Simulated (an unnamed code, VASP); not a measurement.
One calculation of BaY3Si, two programs

File INCAR:

```
ALGO     = Normal         # electronic algorithm
EDIFF    = 1E-6           # SCF threshold, eV
EDIFFG   = -0.04          # ionic threshold
ENCUT    = 600            # plane-wave cutoff, eV
GGA      = PE             # functional
IBRION   = 2              # ionic algorithm
ISIF     = 3              # what is computed and relaxed
ISMEAR   = 0              # smearing method
LASPH    = True           # aspherical terms in the spheres
LCHARG   = False          # write CHGCAR
LREAL    = False          # projectors in reciprocal space
LWAVE    = False          # write WAVECAR
NELM     = 60             # most SCF steps
NSW      = 90             # ionic steps
PREC     = Accurate       # precision mode
SIGMA    = 0.1            # smearing width, eV
```

KPOINTS

```
k-points
0
Gamma
  3 3 3
```

File POSCAR:

```
BaY3Si
1.0
    3.5569915300      2.0536300200      3.4808430800
   -3.5569915300      2.0536300200      3.4808430800
    0.0000000000     -4.1072600400      3.4808430800
Ba Y Si
1 3 1
Direct
    0.0000000000      0.0000000000      0.0000000000
    0.5000000000      0.5000000000      0.0000000000
    0.0000000000      0.5000000000      0.5000000000
    0.5000000000      0.0000000000      0.5000000000
    0.5000000000      0.5000000000      0.5000000000
```

Input for the unnamed code:

```yaml
crystal:
  lattice:
    - [3.55699153, 2.05363002, 3.48084308]
    - [-3.55699153, 2.05363002, 3.48084308]
    - [0.0, -4.10726004, 3.48084308]
  atoms:
    - { symbol: Ba, position: [0.0, 0.0, 0.0] }
    - { symbol: "Y", position: [0.5, 0.5, 0.0] }
    - { symbol: "Y", position: [0.0, 0.5, 0.5] }
    - { symbol: "Y", position: [0.5, 0.0, 0.5] }
    - { symbol: Si, position: [0.5, 0.5, 0.5] }
basis:
  ecutwfc: 420
kpoints:
  mp_grid: { grid: [3, 3, 3] }
hamiltonian:
  xc: pbe
scf:
  occupations: { method: gaussian, width: 0.1 }
  lower_state_search: "off"
output:
  forces: true
  stress: true
  eigenvalues: true
relax:
  adjacent_minimum: "off"
  f_tol: 0.04
  max_steps: 70
  cell: { stress_tol: 0.4 }
```

Alike in both runs: task relaxation of cell and atoms; functional PBE; k mesh 3 × 3 × 3; occupations gaussian, width 0.1 eV; no spin polarisation.

```csv
,VASP,unnamed code
version,VASP 6.6.1,unnamed code
potentials or method,"VASP PAW PBE potentials, release 64 (Ba_sv, Y_sv, Si), cutoff 600 eV","scalar-relativistic, plane waves, PAW"
valence electrons in the cell,47,47
```

```tsv
	VASP	unnamed code	unnamed code less VASP
gap on the k mesh at the Fermi level, each at its own relaxed structure (eV)	none	none	-
relaxed volume (Å³/atom)	35.43	35.48	+0.050
relaxed length of the cell vector where the two differ most in proportion (Å)	5.617	5.622	+0.0054
```

A gap of «none» marks a metal or a gap that the smearing closes.

The k mesh is coarse, so the values compare programs but aren't converged. Spin-orbit coupling is off throughout. Noted on VASP's run: the volume moved by over 15 %.

Cost of the runs:

|  | unnamed code | VASP |
| --- | --- | --- |
| wall time | 9.9 s | not given |
| run on | 1 thread | 1 core |
| processor | Arm Neoverse V2 | Intel Xeon 6975P-C (Granite Rapids) |
| launch command | `dft run input.yaml --threads 1 --pin off --max-ram 2560MiB --backend cpu --events-out ev --progress --plain --runs-dir out` | `mpirun -np 1 vasp_std > vasp.out` |

Each time is that of a single run on a host shared with other jobs, which can slow it. The unnamed code's time covers its whole relaxation, of 5 steps. The unnamed code was a development build.
